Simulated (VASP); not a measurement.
A run of VASP 6.6.1:

File INCAR:

```
PREC = Accurate
ENCUT = 520
EDIFF = 1E-7
ISMEAR = -1
SIGMA = 0.02
LREAL = F
LASPH = T
NELM = 80
ALGO = Normal
ISIF = 2
LWAVE = F
LCHARG = F
GGA = PE
NBANDS = 24
```

File KPOINTS:

```
Automatic mesh
0
Gamma
  6 6 4
```

The input POSCAR:

```
NaTlTe2
1.0
    4.6345929456      0.0000000000      0.0000000000
    0.0000000000      4.6345929456      0.0000000000
    0.0000000000      0.0000000000      7.4229362640
Na Te Tl
1 2 1
Direct
    0.0000000000      0.0000000000      0.0000000000
    0.0000000000      0.5000000000      0.2685705920
    0.5000000000      0.0000000000      0.7314294080
    0.5000000000      0.5000000000      0.5000000000
```

Potentials or basis: VASP PAW PBE potentials, release 64 (Na_pv, Te, Tl_d).

Launch:

```sh
$ cat potpaw_PBE.64/Na_pv/POTCAR potpaw_PBE.64/Te/POTCAR potpaw_PBE.64/Tl_d/POTCAR > POTCAR
$ mpirun -np 1 vasp_std > vasp.out
```

Hardware: 1 thread of Oxide Virtual Turin-like Processor, with other jobs on the host.

Problem. How long does it take, and how much memory?

Solution. Wall time 93 s on 1 thread of Oxide Virtual Turin-like Processor (shared host), peak memory 0.29 GiB. Counts: scf iterations 16, k points 30.
